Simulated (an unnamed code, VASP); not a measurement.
**Ti3Zn in VASP and in the unnamed code**

File INCAR:

```
  ALGO = Fast
  EDIFF = 1E-6
  ENCUT = 520
  ISIF = 2
  ISMEAR = 0
  LASPH = T
  LCHARG = F
  LREAL = F
  LWAVE = F
  NBANDS = 32
  NELM = 100
  PREC = Accurate
  SIGMA = 0.15
```

Contents of KPOINTS:

```
k-points
0
Gamma
  12 12 12
```

File POSCAR:

```
Ti3Zn
1.0
    3.9109757069     -0.0689860030     -0.0689860030
   -0.0689860030      3.9109757069     -0.0689860030
   -0.0689860030     -0.0689860030      3.9109757069
Ti Zn
3 1
Direct
    0.0000000000      0.5000000000      0.5000000000
    0.5000000000      0.0000000000      0.5000000000
    0.5000000000      0.5000000000      0.0000000000
    0.0000000000      0.0000000000      0.0000000000
```

Input for the unnamed code:

```yaml
crystal:
  lattice:
    - [3.9109757069, -0.068986003, -0.068986003]
    - [-0.068986003, 3.9109757069, -0.068986003]
    - [-0.068986003, -0.068986003, 3.9109757069]
  atoms:
    - { symbol: Ti, position: [0.0, 0.5, 0.5] }
    - { symbol: Ti, position: [0.5, 0.0, 0.5] }
    - { symbol: Ti, position: [0.5, 0.5, 0.0] }
    - { symbol: Zn, position: [0.0, 0.0, 0.0] }
basis:
  ecutwfc: 520.0
kpoints:
  mp_grid: { grid: [12, 12, 12] }
hamiltonian:
  xc: lda
scf:
  occupations: { method: gaussian, width: 0.15 }
output:
  forces: true
  stress: true
  eigenvalues: true
```

Alike in both runs: task single point; functional LDA; k mesh 12 × 12 × 12; occupations gaussian, width 0.15 eV; no spin polarisation.

|  | VASP | unnamed code |
| --- | --- | --- |
| version | VASP 6.6.1 | unnamed code |
| potentials or method | VASP PAW LDA potentials, release 64 (Ti_sv, Zn) | scalar-relativistic, plane waves, PAW |
| plane-wave cutoff (eV) | 520 | 520 |
| valence electrons in the cell | 48 | 48 |

|  | VASP | unnamed code | unnamed code less VASP |
| --- | --- | --- | --- |
| gap on the k mesh at the Fermi level (eV) | none | none | - |
| pressure (GPa) | 0.6 | 0.3 | -0.26 |
| traceless stress, the component that is largest in VASP (GPa) | 2.29 | 2.29 | -0.004 |

LDA's correlation is that of Perdew and Zunger in VASP and of Perdew and Wang (1992) in the unnamed code. A gap of «none» marks a metal or a gap that the smearing closes.

Run times:

- unnamed code: 7.4 s of wall time on 2 threads of an Intel Xeon Platinum 8488C (Sapphire Rapids), started by `dft run input.yaml --threads 2 --pin off --max-ram 4096MiB --backend cpu --events-out ev --progress --plain --runs-dir out`.

Each time is that of a single run on a host shared with other jobs, which can slow it. A time includes anything else that the run computed. The unnamed code was a development build. These times show the scale of the cost.
